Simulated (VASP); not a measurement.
AlIn16P16 (a cell with a defect), 33 atoms in the cell. The cell holds a defect, 33 atoms: a = 10.233 Å, b = 10.233 Å, c = 10.233 Å, α = 109.47°, β = 109.47°, γ = 109.47°. 

```yaml
Program: VASP 6.6.1
Task: single point
Functional: PBE
Potentials_or_basis: VASP PAW PBE potentials, release 64 (In_d, P, Al)
Cutoff: 400 eV
k_mesh: 1 × 1 × 1, shifted
Occupations: fermi-dirac, width 0.01 eV
Spin: collinear spin
Fixed_moment: 1 μB
Dipole_correction: no
Further_INCAR_settings: LREAL = Auto; ALGO = Normal; EDIFF = 1e-06; NBANDS = 172
```

Potentials or basis: VASP PAW PBE potentials, release 64 (In_d, P, Al).

The run is started by

```sh
$ cat potpaw_PBE.64/In_d/POTCAR potpaw_PBE.64/P/POTCAR potpaw_PBE.64/Al/POTCAR > POTCAR
$ mpirun -np 1 vasp_std > vasp.out
```

Hardware: 1 thread of Intel Xeon 8259CL, on a shared host.

Problem. Estimate the wall time of this run.

Solution. Wall time 23 min on 1 thread of Intel Xeon 8259CL (shared host), peak memory 0.98 GiB. Counts: scf iterations 18, k points 1.
